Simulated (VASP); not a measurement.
# Cu in VASP: further runs

Runs on Cu. Level: PBE. Tasks: single point, relaxation of the atoms.

Program: VASP 6.6.1. These are calculated values, not measurements. Logs are shortened: lines on timing, memory, paths and dates and some standing lists are left out, and cuts for length are marked.

### 1 The cell of the first run

The cell holds a slab with vacuum, 5 atoms: a = 2.568 Å, b = 2.568 Å, c = 23.387 Å, α = 90.00°, β = 90.00°, γ = 120.00°.

### 2 Single point, PBE, collinear spin

Contents of INCAR:

```
ALGO = Normal
DIPOL = 0.5 0.5 0.500
EDIFF = 1E-6
ENCUT = 520
GGA = PE
IDIPOL = 3
ISIF = 2
ISMEAR = 0
ISPIN = 2
LASPH = True
LCHARG = False
LDIPOL = True
LMAXMIX = 4
LORBIT = 11
LREAL = False
LWAVE = False
MAGMOM = 1 0 0 0 1
NBANDS = 40
NELM = 150
PREC = Accurate
SIGMA = 0.1
```

Contents of KPOINTS:

```
k-points
0
Gamma
  15 15 1
```

Contents of POSCAR:

```
Cu
1.0
    2.5680103728      0.0000000000      0.0000000000
   -1.2840051864      2.2239622200      0.0000000000
    0.0000000000      0.0000000000     23.3870563155
Cu
5
Direct
    0.3333333333      0.6666666667      0.3206902100
    0.6666666667      0.3333333333      0.4103451050
    0.3333333333      0.6666666667      0.5000000000
    0.6666666667      0.3333333333      0.5896548950
    0.3333333333      0.6666666667      0.6793097900
```

Potentials or basis: VASP PAW PBE potentials, release 64 (Cu).

The run is started by

```sh
$ cat potpaw_PBE.64/Cu/POTCAR > POTCAR
$ mpirun -np 1 vasp_std > vasp.out
```

OUTCAR:

```text
EDIFF = 1E-6
   ENCUT = 520
   GGA = PE
   ISIF = 2
   ISMEAR = 0
   ISPIN = 2
   LASPH = True
   LORBIT = 11
   LREAL = False
   NELM = 150
   PREC = Accurate

 ion  position               nearest neighbor table
   1  0.333  0.667  0.321-   2 2.57   2 2.57   2 2.57
   2  0.667  0.333  0.410-   1 2.57   3 2.57   1 2.57   3 2.57   1 2.57   3 2.57
   3  0.333  0.667  0.500-   2 2.57   4 2.57   2 2.57   4 2.57   2 2.57   4 2.57
   4  0.667  0.333  0.590-   5 2.57   3 2.57   5 2.57   3 2.57   5 2.57   3 2.57
   5  0.333  0.667  0.679-   4 2.57   4 2.57   4 2.57

  LATTYP: Found a hexagonal cell.
 ALAT       =     2.5680103728
 C/A-ratio  =     9.1070723714

  Lattice vectors:

 A1 = (   2.5680103728,   0.0000000000,   0.0000000000)
 A2 = (  -1.2840051864,   2.2239622200,   0.0000000000)
 A3 = (   0.0000000000,   0.0000000000,  23.3870563155)

Analysis of symmetry for initial positions (statically):
=====================================================================
 Subroutine PRICEL returns:
 Original cell was already a primitive cell.

 Routine SETGRP: Setting up the symmetry group for a
 hexagonal supercell.

 Subroutine GETGRP returns: Found 12 space group operations
 (whereof 12 operations were pure point group operations)
 out of a pool of 24 trial point group operations.

The static configuration has the point symmetry D_3h.

Analysis of symmetry for dynamics (positions and initial velocities):
=====================================================================
 Subroutine PRICEL returns:
 Original cell was already a primitive cell.

 Routine SETGRP: Setting up the symmetry group for a
 hexagonal supercell.

 Subroutine GETGRP returns: Found 12 space group operations
 (whereof 12 operations were pure point group operations)
 out of a pool of 24 trial point group operations.

The dynamic configuration has the point symmetry D_3h.

Analysis of structural, dynamic, and magnetic symmetry:
=====================================================================
 Subroutine PRICEL returns:
 Original cell was already a primitive cell.

 Routine SETGRP: Setting up the symmetry group for a
 hexagonal supercell.

 Subroutine GETGRP returns: Found 12 space group operations
 (whereof 12 operations were pure point group operations)
 out of a pool of 24 trial point group operations.

The overall configuration has the point symmetry D_3h.

 Subroutine INISYM returns: Found 12 space group operations
 (whereof 12 operations are pure point group operations),
[... 144 lines left out ...]

 number of electron      55.0000018 magnetization      -0.0000077

 dipolmoment           0.000000      0.000000     -0.000000 electrons x Angstroem

 Free energy of the ion-electron system (eV)
  ---------------------------------------------------
  ext. energy  EPLUGINS =         0.00000000
  ---------------------------------------------------
  free energy    TOTEN  =       -17.71688973 eV

  energy without entropy =      -17.71133013  energy(sigma->0) =      -17.71410993

 E-fermi :   0.7335     XC(G=0):  -6.4382

 val. band max:        0.6560624449   @ k =   0.1333   0.0000   0.0000
 cond. band min:       0.7342854106   @ k =   0.2667   0.0667   0.0000
 fundamental gap:      0.0782229657
 Fermi energy:         0.7335045178

 spin component 1

 k-point     1 :       0.0000    0.0000    0.0000
  band No.  band energies     occupation
      1      -8.2387      1.00000
      2      -7.3302      1.00000
      3      -6.0503      1.00000
      4      -4.7770      1.00000
      5      -4.3123      1.00000
      6      -2.3933      1.00000
[... 997 lines left out ...]
     38       9.7727      0.00000
     39      10.7232      0.00000

 [... further k-points ...]

 spin component 2

 k-point     1 :       0.0000    0.0000    0.0000
  band No.  band energies     occupation
      1      -8.2387      1.00000
      2      -7.3302      1.00000
      3      -6.0503      1.00000
      4      -4.7770      1.00000
      5      -4.3123      1.00000
      6      -2.3933      1.00000
[... 997 lines left out ...]
     38       9.7727      0.00000
     39      10.7232      0.00000

 [... further k-points ...]

 [bands above 39 left out]

------------------------ aborting loop because EDIFF is reached ----------------------------------------

 vacuum level on the upper side and lower side of the slab       (xc-potential included)        -0.008        -0.008

  FORCE on cell =-STRESS in cart. coord.  units (eV):
  Direction    XX          YY          ZZ          XY          YZ          ZX
  --------------------------------------------------------------------------------------
  -------------------------------------------------------------------------------------
  Total       -1.2382351     -1.2382351     -0.0144766      0.0000000     -0.0000000      0.0000000
  in kB      -14.8529923    -14.8529923     -0.1736511      0.0000000     -0.0000000      0.0000000
  external PRESSURE =      -9.9598786 kB  Pullay stress =       0.0000000 kB

 VOLUME and BASIS-vectors are now :
 -----------------------------------------------------------------------------
  energy-cutoff  :      520.00
  volume of cell :      133.57
      direct lattice vectors                 reciprocal lattice vectors
     2.568010373  0.000000000  0.000000000     0.389406527  0.224823963  0.000000000
    -1.284005186  2.223962220  0.000000000     0.000000000  0.449647926  0.000000000
     0.000000000  0.000000000 23.387056316     0.000000000  0.000000000  0.042758695

 POSITION                                       TOTAL-FORCE (eV/Angst)
 -----------------------------------------------------------------------------------
     -0.00000      1.48264      7.50000        -0.000000      0.000000      0.033828
      1.28401      0.74132      9.59676        -0.000000      0.000000     -0.072143
     -0.00000      1.48264     11.69353        -0.000000      0.000000      0.000000
      1.28401      0.74132     13.79029        -0.000000      0.000000      0.072143
     -0.00000      1.48264     15.88706         0.000000      0.000000     -0.033828
 -----------------------------------------------------------------------------------
    total drift:                                0.000002     -0.000001     -0.000000

  FREE ENERGIE OF THE ION-ELECTRON SYSTEM (eV)
  ---------------------------------------------------
  free  energy   TOTEN  =       -17.7168897265 eV

  energy  without entropy=      -17.7113301265  energy(sigma->0) =      -17.71410993

 vacuum level on the upper side and lower side of the slab         5.521         5.521

 total charge

# of ion       s       p       d       tot
------------------------------------------
    1        0.448   0.283   9.187   9.918
    2        0.441   0.366   9.179   9.986
    3        0.440   0.369   9.175   9.985
    4        0.441   0.366   9.179   9.986
    5        0.448   0.283   9.187   9.918
--------------------------------------------------
tot          2.219   1.666  45.907  49.792

 magnetization (x)

# of ion       s       p       d       tot
------------------------------------------
    1       -0.000   0.000  -0.000  -0.000
    2        0.000  -0.000   0.000   0.000
    3        0.000  -0.000   0.000   0.000
    4        0.000  -0.000   0.000   0.000
    5       -0.000   0.000  -0.000  -0.000
--------------------------------------------------
tot         -0.000  -0.000   0.000   0.000
```

OSZICAR:

```text
N       E                     dE             d eps       ncg     rms          rms(c)
DAV:   1     0.475450739440E+03    0.47545E+03   -0.23750E+04  4320   0.186E+03
DAV:   2     0.305945386384E+02   -0.44486E+03   -0.42491E+03  4328   0.365E+02
DAV:   3    -0.198030593164E+02   -0.50398E+02   -0.47708E+02  4840   0.167E+02
[... 21 lines left out ...]
DAV:  25    -0.177168420647E+02   -0.14616E-03   -0.17607E-06  3440   0.207E-02    0.156E-03
DAV:  26    -0.177168791168E+02   -0.37052E-04   -0.13883E-06  3272   0.114E-02    0.249E-03
DAV:  27    -0.177168869822E+02   -0.78653E-05   -0.57064E-07  3352   0.114E-02    0.103E-03
DAV:  28    -0.177168891379E+02   -0.21557E-05   -0.15454E-07  3264   0.376E-03    0.358E-04
DAV:  29    -0.177168897265E+02   -0.58861E-06   -0.45718E-08  3328   0.144E-03
   1 F= -.17716890E+02 E0= -.17714110E+02  d E =-.555960E-02  mag=    -0.0000
```

stdout:

```text
POSCAR found type information on POSCAR Cu
 POSCAR found :  1 types and       5 ions
 scaLAPACK will be used
 LDA part: xc-table for (Slater+PW92), standard interpolation
 POSCAR, INCAR and KPOINTS ok, starting setup
 FFT: planning ... GRIDC
 FFT: planning ... GRID_SOFT
 FFT: planning ... GRID
 WAVECAR not read
 entering main loop
```

It took 7 min on 1 thread of Intel Xeon Platinum 8488C (Sapphire Rapids), shared host; peak memory 0.42 GiB.

What came out:

```
Free energy                                           : -17.7169 eV
Largest force                                         : 0.072 eV/Å
Net moment                                            : 0.00 μB per cell
Valence electrons inside the program's atomic spheres : Cu 9.92, 9.99, 9.98 (each value once)
```

Forces in eV/Å, atoms in the order of the input:
```
Cu   0.000  0.000  0.034
Cu   0.000  0.000 -0.072
Cu   0.000  0.000  0.000
Cu   0.000  0.000  0.072
Cu   0.000  0.000 -0.034
```

### 3 Relaxation of the atoms, PBE

Contents of INCAR:

```
PREC = Accurate ; ENCUT = 520
EDIFF = 1E-7 ; ISMEAR = 0
SIGMA = 0.1 ; LREAL = F
LASPH = T ; NELM = 120
ALGO = Normal ; ISIF = 2
LWAVE = F ; LCHARG = F
LDIPOL = T ; IDIPOL = 3
DIPOL = 0.5 0.5 0.500 ; GGA = PE
IBRION = 2 ; NSW = 80
EDIFFG = -0.02 ; GGA_COMPAT = F
NELMIN = 4 ; NELMDL = -8
```

Contents of KPOINTS:

```
regular mesh
0
Gamma
  15 15 1
```

Contents of POSCAR:

```
Cu
1.0
    2.5680103728      0.0000000000      0.0000000000
   -1.2840051864      2.2239622200      0.0000000000
    0.0000000000      0.0000000000     27.5805844729
Cu
7
Direct
    0.6666666667      0.3333333333      0.2719304229
    0.3333333333      0.6666666667      0.3479536153
    0.6666666667      0.3333333333      0.4239768076
    0.3333333333      0.6666666667      0.5000000000
    0.6666666667      0.3333333333      0.5760231924
    0.3333333333      0.6666666667      0.6520463847
    0.6666666667      0.3333333333      0.7280695771
```

Potentials or basis: VASP PAW PBE potentials, release 64 (Cu).

The run is started by

```sh
$ cat potpaw_PBE.64/Cu/POTCAR > POTCAR
$ mpirun -np 1 vasp_std > vasp.out
```

Wall time 28 min (1 thread of Oxide Virtual Turin-like, shared host); peak memory 0.31 GiB.

It converged, with:

| Quantity | Value |
| --- | --- |
| Free energy | -25.1603 eV |
| Energy gained by relaxing | 0.2 meV/atom |
| Ionic steps | 8 |
| Largest force after relaxing | 0.019 eV/Å |
| Band gap on the k mesh | zero (an odd number of electrons rules out a gap without spin polarisation) |

Forces in eV/Å, atoms in the order of the input:
```
Cu   0.000  0.000 -0.019
Cu   0.000  0.000 -0.011
Cu   0.000  0.000  0.008
Cu   0.000  0.000  0.000
Cu   0.000  0.000 -0.008
Cu   0.000  0.000  0.011
Cu   0.000  0.000  0.019
```

Step by step:
| step | energy change (eV) | largest force (eV/Å) | pressure (GPa) |
| --- | --- | --- | --- |
| 1 | 0.0000 | 0.0873 | -0.85 |
| 2 | -0.0008 | 0.0537 | -0.85 |
| 3 | -0.0012 | 0.0357 | -0.79 |
| 4 | -0.0012 | 0.0370 | -0.80 |
| 5 | -0.0014 | 0.0205 | -0.81 |
| 6 | -0.0015 | 0.0209 | -0.83 |
| 7 | -0.0016 | 0.0218 | -0.82 |
| 8 | -0.0017 | 0.0188 | -0.85 |

Final structure:
```
Cu
1.0
     2.56801    0.00000    0.00000
    -1.28401    2.22396    0.00000
     0.00000    0.00000   27.58058
Cu
7
Direct
  0.66667 0.33333 0.27196
  0.33333 0.66667 0.34739
  0.66667 0.33333 0.42359
  0.33333 0.66667 0.50000
  0.66667 0.33333 0.57641
  0.33333 0.66667 0.65261
  0.66667 0.33333 0.72804
```

Levels at points of the mesh, in eV from the Fermi level:
| k point | band 35 | band 36 | band 37 | band 38 | band 39 | band 40 | band 41 | band 42 | band 43 | band 44 |
| --- | --- | --- | --- | --- | --- | --- | --- | --- | --- | --- |
| (0.00, 0.00, 0.00) | -1.96 | -1.87 | -1.87 | -1.71 | -1.71 | -1.71 | -1.71 | -0.78 | -0.43 | 4.00 |

The gap in the log of VASP goes by the Fermi energy; the results here count the filled bands.